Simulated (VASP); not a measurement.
# Ti (P6/mmm) in VASP: vibrations by perturbation theory with PBE

Aim: the vibrations by perturbation theory of Ti with PBE.

Everything below comes from runs of VASP 6.6.1. Logs are shortened: lines on timing, memory, paths and dates and some standing lists are left out, and cuts for length are marked.

## (1) The cell of the first run

The structure is hexagonal, space group P6/mmm (No. 191). The conventional cell has a = 4.455 Å, b = 4.455 Å, c = 2.756 Å, α = 90.00°, β = 90.00°, γ = 120.00°. Ti (site symmetry 6/mmm) has 14 Ti at 2.76 to 2.92 Å within 3.6 Å. Ti (site symmetry -6m2) has 11 Ti at 2.57 to 2.92 Å within 3.4 Å.

This isn't the form of Ti at room conditions, which is hcp.

## (2) Vibrations by perturbation theory, PBE

INCAR reads:

```
ALGO = All
EDIFF = 1E-8
ENCUT = 550
GGA = PE
GGA_COMPAT = F
IBRION = 8
ISEARCH = 1
ISIF = 2
ISMEAR = -1
KPAR = 4
LASPH = T
LCHARG = T
LREAL = F
LWAVE = F
NELM = 300
NSW = 1
PREC = Accurate
SIGMA = 0.15
```

KPOINTS reads:

```
k-points
0
Gamma
  12 12 14
```

POSCAR reads:

```
Ti
1.0
    4.4548477787      0.0000000000      0.0000000000
   -2.2274238893      3.8580113464      0.0000000000
    0.0000000000      0.0000000000      2.7558768819
Ti
3
Direct
    0.0000000000      0.0000000000      0.0000000000
    0.3333333333      0.6666666667      0.5000000000
    0.6666666667      0.3333333333      0.5000000000
```

Potentials or basis: VASP PAW PBE potentials, release 64 (Ti_sv).

Command:

```
$ cat potpaw_PBE.64/Ti_sv/POTCAR > POTCAR
$ mpirun -np 4 vasp_std > vasp.out
```

OUTCAR:

```text
EDIFF = 1E-8
   ENCUT = 550
   GGA = PE
   IBRION = 8
   ISIF = 2
   ISMEAR = -1
   LASPH = T
   LREAL = F
   NELM = 300
   NSW = 1
   PREC = Accurate

 ion  position               nearest neighbor table
   1  0.000  0.000  0.000-   2 2.92   3 2.92   2 2.92   3 2.92   3 2.92   3 2.92   2 2.92   2 2.92
                             3 2.92   3 2.92   2 2.92   2 2.92
   2  0.333  0.667  0.500-   3 2.57   3 2.57   3 2.57   1 2.92   1 2.92   1 2.92   1 2.92   1 2.92
                             1 2.92
   3  0.667  0.333  0.500-   2 2.57   2 2.57   2 2.57   1 2.92   1 2.92   1 2.92   1 2.92   1 2.92
                             1 2.92

  LATTYP: Found a hexagonal cell.
 ALAT       =     4.4548477787
 C/A-ratio  =     0.6186242536

  Lattice vectors:

 A1 = (   4.4548477787,   0.0000000000,   0.0000000000)
 A2 = (  -2.2274238893,   3.8580113464,   0.0000000000)
 A3 = (   0.0000000000,   0.0000000000,   2.7558768819)

Analysis of symmetry for initial positions (statically):
=====================================================================
 Subroutine PRICEL returns:
 Original cell was already a primitive cell.

 Routine SETGRP: Setting up the symmetry group for a
 hexagonal supercell.

 Subroutine GETGRP returns: Found 24 space group operations
 (whereof 24 operations were pure point group operations)
 out of a pool of 24 trial point group operations.

The static configuration has the point symmetry D_6h.

Analysis of symmetry for dynamics (positions and initial velocities):
=====================================================================
 Subroutine PRICEL returns:
 Original cell was already a primitive cell.

 Routine SETGRP: Setting up the symmetry group for a
 hexagonal supercell.

 Subroutine GETGRP returns: Found 24 space group operations
 (whereof 24 operations were pure point group operations)
 out of a pool of 24 trial point group operations.

The dynamic configuration has the point symmetry D_6h.

 Subroutine INISYM returns: Found 24 space group operations
 (whereof 24 operations are pure point group operations),
 and found     1 'primitive' translations

----------------------------------------------------------------------------------------

                                     Primitive cell

  volume of cell :      47.3649

  direct lattice vectors                    reciprocal lattice vectors
     4.454847779  0.000000000  0.000000000     0.224474561  0.129600448  0.000000000
    -2.227423889  3.858011346  0.000000000     0.000000000  0.259200897  0.000000000
     0.000000000  0.000000000  2.755876882     0.000000000  0.000000000  0.362860912

  length of vectors
     4.454847779  4.454847779  2.755876882     0.259200897  0.259200897  0.362860912

  position of ions in fractional coordinates (direct lattice)
     0.000000000  0.000000000  0.000000000
     0.333333333  0.666666667  0.500000000
     0.666666667  0.333333333  0.500000000

  ion indices of the primitive-cell ions
   primitive index   ion index
                 1           1
                 2           2
                 3           3

----------------------------------------------------------------------------------------

 KPOINTS: k-points

Automatic generation of k-mesh.
 Grid dimensions read from file:
 generate k-points for:   12   12   14

 Generating k-lattice:

  Cartesian coordinates                     Fractional coordinates (reciprocal lattice)
[... 97 lines left out ...]

--------------------------------------- Ionic step        1  -------------------------------------------

 number of electron      36.0000008 magnetization

 Free energy of the ion-electron system (eV)
  ---------------------------------------------------
  ext. energy  EPLUGINS =         0.00000000
  ---------------------------------------------------
  free energy    TOTEN  =       -23.51022674 eV

  energy without entropy =      -23.27188695  energy(sigma->0) =      -23.39105685

 E-fermi :   9.2377     XC(G=0): -11.9530

 val. band max:        9.2347027777   @ k =   0.4167   0.1667   0.3571
 cond. band min:       9.2479654373   @ k =   0.5000  -0.0000   0.2143
 fundamental gap:      0.0132626595
 Fermi energy:         9.2376815880

 k-point     1 :       0.0000    0.0000    0.0000
  band No.  band energies     occupation
      1     -47.4249      2.00000
      2     -47.2053      2.00000
      3     -47.0049      2.00000
      4     -23.7608      2.00000
      5     -23.7608      2.00000
      6     -23.7599      2.00000
[... 589 lines left out ...]
     21       9.9985      0.01245
     22      10.5156      0.00040

 [... further k-points ...]

------------------------ aborting loop because EDIFF is reached ----------------------------------------

  FORCE on cell =-STRESS in cart. coord.  units (eV):
  Direction    XX          YY          ZZ          XY          YZ          ZX
  --------------------------------------------------------------------------------------
  -------------------------------------------------------------------------------------
  Total        3.1499200      3.1499200      3.1509288      0.0000000      0.0000000      0.0000000
  in kB      106.5501155    106.5501155    106.5842379      0.0000000      0.0000000      0.0000000
  external PRESSURE =     106.5614896 kB  Pullay stress =       0.0000000 kB

 VOLUME and BASIS-vectors are now :
 -----------------------------------------------------------------------------
  energy-cutoff  :      550.00
  volume of cell :       47.36
      direct lattice vectors                 reciprocal lattice vectors
     4.454847779  0.000000000  0.000000000     0.224474561  0.129600448  0.000000000
    -2.227423889  3.858011346  0.000000000     0.000000000  0.259200897  0.000000000
     0.000000000  0.000000000  2.755876882     0.000000000  0.000000000  0.362860912

 POSITION                                       TOTAL-FORCE (eV/Angst)
 -----------------------------------------------------------------------------------
      0.00000      0.00000      0.00000        -0.000000      0.000000     -0.000000
     -0.00000      2.57201      1.37794         0.000000     -0.000000      0.000000
      2.22742      1.28600      1.37794        -0.000000      0.000000     -0.000000
 -----------------------------------------------------------------------------------
    total drift:                                0.000000      0.000000     -0.000000

  FREE ENERGIE OF THE ION-ELECTRON SYSTEM (eV)
  ---------------------------------------------------
  free  energy   TOTEN  =       -23.5102267393 eV

  energy  without entropy=      -23.2718864189  energy(sigma->0) =      -23.39105658

[... ionic steps 2 to 3 ...]

--------------------------------------- Ionic step        4  -------------------------------------------

------------------------ aborting loop because EDIFF is reached ----------------------------------------
[... 11 lines left out ...]
[... ionic steps 8 to 8 ...]

--------------------------------------- Ionic step        9  -------------------------------------------

 Free energy of the ion-electron system (eV)
  ---------------------------------------------------
  ---------------------------------------------------
  free energy    TOTEN  =        -0.57207143 eV

  energy without entropy =       -0.57207143

------------------------ aborting loop because EDIFF is reached ----------------------------------------

 INTERNAL STRAIN TENSOR  FOR ION    2  DIRECTION 3   (eV/Angst):
 -----------------------------------------------------------------------------
     0.02787  0.00000  0.00000
     0.00000  0.02787  0.00000
     0.00000 -0.00000  0.04078

 INTERNAL STRAIN TENSOR FOR ION    3 for displacements in x,y,z  (eV/Angst):
          X           Y           Z          XY          YZ          ZX
  --------------------------------------------------------------------------------
  x    -0.00000     0.00000     0.00000    -0.46209     0.00000     0.00000
  y    -0.46209     0.46209     0.00000     0.00000     0.00000     0.00000
  z     0.00000     0.00000     0.00000     0.00000     0.00000     0.00000

 SECOND DERIVATIVES (NOT SYMMETRIZED)
 ------------------------------------
               1X          1Y          1Z          2X          2Y          2Z          3X          3Y          3Z
  1X    -4.768603   -0.000000    0.000000    2.384302    0.000000    0.000000    2.384302    0.000000    0.000000
  1Y    -0.000000   -4.768603    0.000000    0.000000    2.384302    0.000000    0.000000    2.384302    0.000000
  1Z    -0.000000    0.000000   -6.409687   -0.000000    0.000000    3.204843   -0.000000    0.000000    3.204843
  2X     2.385276    0.000000    0.000000   -5.327493   -0.000000    0.000000    2.942217    0.000000    0.000000
  2Y     0.000000    2.385276    0.000000   -0.000000   -5.327493    0.000000    0.000000    2.942217    0.000000
  2Z     0.000000    0.000000    3.191832    0.000000    0.000000   -3.095366    0.000000   -0.000000   -0.096466
  3X     2.385276    0.000000    0.000000    2.942217    0.000000    0.000000   -5.327493   -0.000000    0.000000
  3Y     0.000000    2.385276    0.000000    0.000000    2.942217    0.000000   -0.000000   -5.327493    0.000000
  3Z     0.000000    0.000000    3.191832    0.000000   -0.000000   -0.096466    0.000000    0.000000   -3.095366

 Eigenvectors and eigenvalues of the dynamical matrix
 ----------------------------------------------------

   1 f  =    7.000738 THz    43.986934 2PiTHz  233.519483 cm-1    28.952713 meV
             X         Y         Z           dx          dy          dz
      0.000000  0.000000  0.000000     0.000000   -0.000000    0.817049
     -0.000000  2.572008  1.377938     0.000000   -0.000000   -0.407695
      2.227424  1.286004  1.377938    -0.000000    0.000000   -0.407695
[... 43 lines left out ...]
   9 f/i=    0.006708 THz     0.042150 2PiTHz    0.223768 cm-1     0.027744 meV
             X         Y         Z           dx          dy          dz
      0.000000  0.000000  0.000000    -0.000000   -0.000000    0.576568
     -0.000000  2.572008  1.377938    -0.000000   -0.000000    0.577741
      2.227424  1.286004  1.377938    -0.000000   -0.000000    0.577741

--------------------------------------------------------------------------------------------------------

 ELASTIC MODULI CONTR FROM IONIC RELAXATION (kBar)
 Direction    XX          YY          ZZ          XY          YZ          ZX
 --------------------------------------------------------------------------------
 XX          -1.7468      1.7468      0.0000     -0.0000      0.0000      0.0000
 YY           1.7468     -1.7468     -0.0000     -0.0000      0.0000     -0.0000
 ZZ           0.0000     -0.0000     -0.0000      0.0000      0.0000     -0.0000
 XY          -0.0000     -0.0000      0.0000     -1.7468      0.0000     -0.0000
 YZ           0.0000      0.0000      0.0000      0.0000      0.0000      0.0000
 ZX           0.0000     -0.0000     -0.0000     -0.0000      0.0000     -0.0000
 --------------------------------------------------------------------------------
```

It took 24 min on 4 MPI ranks of Intel Xeon Platinum 8259CL at 2.50GHz (Skylake/Cascade Lake), shared host; peak memory 1.4 GiB.

What came out:

* Highest phonon frequency at Γ: 234 cm⁻¹

Phonon frequencies in cm⁻¹ (negative: imaginary):
```csv
q point,frequencies
"(0.000, 0.000, 0.000)",0 0 0 131 202 202 217 217 234
```

Caveat: the cell stands under pressure or tension, which shifts response properties.
